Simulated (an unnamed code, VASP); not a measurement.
One calculation of Te2Mo, two programs

```xyz
6
Lattice="6.3616 0.0000 0.0000 0.0000 3.4804 0.0000 -0.0857 0.0000 36.1759" Properties=species:S:1:pos:R:3 pbc="T T T"
Te    0.4655    2.6103   16.0430
Te    5.8104    0.8701   20.1329
Te    3.5915    0.8701   16.6155
Te    2.6844    2.6103   19.5604
Mo    5.1649    2.6103   18.1796
Mo    1.1110    0.8701   17.9963
```

Alike in both runs: task single point; functional LDA; k mesh 6 × 10 × 1; occupations fermi-dirac, width 0.1 eV; no spin polarisation.

|  | VASP | unnamed code |
| --- | --- | --- |
| version | VASP 6.6.1 | unnamed code |
| potentials or method | VASP PAW LDA potentials, release 64 (Te, Mo_sv) | scalar-relativistic, plane waves, PAW |
| plane-wave cutoff (eV) | 520 | 420 |
| valence electrons in the cell | 52 | 92 |

The unnamed code gave:

```
gap on the k mesh at the Fermi level (eV) : none
rms of the force components (eV/Å)        : 0.206
```

Problem. Estimate VASP's values.

Solution. gap on the k mesh at the Fermi level (eV): none; rms of the force components (eV/Å): 0.185.

LDA's correlation is that of Perdew and Zunger in VASP and of Perdew and Wang (1992) in the unnamed code. Atom by atom the forces differ by 0.021 eV/Å (rms over components). A gap of «none» marks a metal or a gap that the smearing closes. VASP's potentials hold 52 valence electrons a cell and the unnamed code's 92, so a difference there can come from the potentials and not from the codes.

Neither program's run includes spin-orbit coupling.

Time and hardware:

- unnamed code: 34 s of wall time on 1 thread of an Intel Xeon 6975P-C (Granite Rapids), started by `dft run input.yaml --threads 1 --pin off --max-ram 2560MiB --backend cpu --events-out ev --progress --plain --runs-dir out`.

Each time is that of a single run on a host shared with other jobs, which can slow it. A run may also have computed things that aren't shown. The unnamed code was a development build. These times show the scale of the cost.
